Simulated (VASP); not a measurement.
## CaF2: single point with PBE

CaF2:

```
Ca F
1.0
     0.00000    2.82838    2.66520
     2.82838    0.00000    2.66520
     2.82838    2.82838    0.00000
Ca F
1 2
Direct
  0.00000 0.00000 0.00000
  0.25000 0.25000 0.25000
  0.75000 0.75000 0.75000
```

This cell differs from its parent crystal: epitaxial xy strain +4.0%.

```yaml
Program: VASP 6.6.1
Task: single point
Functional: PBE
Potentials_or_basis: VASP PAW PBE potentials, release 64 (Ca_sv, F)
Cutoff: 600 eV
k_mesh: 4 × 4 × 4
Occupations: gaussian, width 0.01 eV
Spin: no spin polarisation
Dipole_correction: no
Further_INCAR_settings: ALGO = Normal; EDIFF = 1e-06; NBANDS = 19
```

* Pressure: -1.2 GPa
* Band gap on the k mesh: 6.72 eV (least direct gap 6.92 eV)

Stress tensor (GPa, compression positive):
```
-3.44  0.00  0.00
 0.00 -3.44  0.00
 0.00  0.00  3.17
```

Levels at points of the mesh, in eV from the valence-band top:
```csv
k point,band 8,band 9,band 10,band 11,band 12,band 13,band 14,band 15,band 16,band 17
"(0.00, 0.00, 0.00)",-2.15,-2.15,-0.61,-0.61,-0.20,6.72,8.56,8.94,10.54,10.54
"(0.50, 0.00, 0.00)",-1.59,-1.44,-1.41,-1.06,-1.00,8.89,8.94,9.19,10.24,10.36
"(0.50, 0.50, 0.00)",-1.83,-1.83,-0.65,-0.65,0.00,7.74,9.24,9.59,10.38,10.38
"(0.50, 0.00, 0.50)",-1.92,-1.70,-0.75,-0.32,-0.27,7.69,8.88,9.60,10.21,10.32
```

Wall time 21 s on 1 thread of Intel Xeon 8259CL, on a shared host, peak memory 0.18 GiB.

Caveat: the k points lie up to 0.49 Å⁻¹ apart; the cell differs from its parent crystal (epitaxial xy strain +4.0%). A k mesh can miss the band edges.
